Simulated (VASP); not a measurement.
Input of a VASP 6.6.1 run:

INCAR

```
SYSTEM = Mo4P15
PREC = Accurate ; ENCUT = 500
EDIFF = 1E-6 ; ISMEAR = 0
SIGMA = 0.1 ; LREAL = .False.
LASPH = .True. ; NELM = 120
ALGO = Normal ; ISIF = 2
LWAVE = .False. ; LCHARG = .False.
GGA = PE ; ISYM = 0
NBANDS = 80 ; GGA_COMPAT = .False.
```

Contents of KPOINTS:

```
Automatic mesh
0
Gamma
  4 4 3
  0 0 0
```

The input POSCAR:

```
Mo4P15
1.0
    2.6385552091     -5.5702521463     -0.0919500658
    3.2672717867      0.1023556601      5.5086622890
   -4.7095479916     -5.4970572746      5.3989180980
Mo P
4 15
Direct
    0.7832992255      0.1580615238      0.0940929093
    0.2609805633      0.6743869250      0.6070364403
    0.2191880516      0.8431366386      0.9031054622
    0.7293250798      0.3157736881      0.3959382992
    0.6595386212      0.5249523353      0.1561015081
    0.1565417705      0.0387340631      0.6555349404
    0.8124053883      0.8153057378      0.0031210807
    0.3200722014      0.3316194741      0.5046204350
    0.3444496407      0.4743566891      0.8456804954
    0.8241387490      0.9583219521      0.3524807486
    0.1900305900      0.1839316873      0.9971820293
    0.7118702708      0.3435791752      0.8430512833
    0.2007422436      0.8493090725      0.3485356027
    0.8753080595      0.6270760134      0.6690611532
    0.3692349415      0.1323269949      0.1857063846
    0.2935569029      0.6567544097      0.1578150289
    0.7899637704      0.1510463896      0.6544757544
    0.1271284836      0.3773104981      0.3217216015
    0.6364636604      0.8607777194      0.8110521812
```

Potentials or basis: VASP PAW PBE potentials, release 64 (Mo_sv, P).

Run with:

```bash
$ cat potpaw_PBE.64/Mo_sv/POTCAR potpaw_PBE.64/P/POTCAR > POTCAR
$ mpirun -np 1 vasp_std > vasp.out
```

Question: What does it give for the band gap on the k mesh?

Answer: Zero (an odd number of electrons rules out a gap without spin polarisation).

Question: Estimate the largest force.

Answer: 0.093 eV/Å.

Forces in eV/Å, atoms in the order of the input:
```
Mo   0.009 -0.022 -0.002
Mo  -0.016 -0.007 -0.021
Mo   0.006  0.031  0.007
Mo  -0.009  0.014 -0.012
P    0.031  0.039  0.028
P    0.023  0.027  0.042
P   -0.033  0.020 -0.028
P   -0.040  0.031 -0.023
P   -0.039 -0.038 -0.037
P    0.000 -0.029 -0.002
P    0.032 -0.029  0.037
P    0.048  0.070 -0.037
P    0.064  0.037 -0.020
P   -0.045 -0.011  0.034
P   -0.052  0.047  0.003
P   -0.056 -0.048  0.018
P   -0.022 -0.054  0.021
P    0.056 -0.046 -0.011
P    0.043 -0.031  0.000
```

Caveat: the cell differs from its parent crystal (atoms taken out, then relaxed in part); an odd number of electrons without spin polarisation forces a metal; a magnetic or distorted state may lie lower.

Run time: the PBE single point behind this (19 atoms in its input) took 27 min of wall time on one MPI rank of virtual AMD Turin. The host was shared with other jobs, which can slow a run.
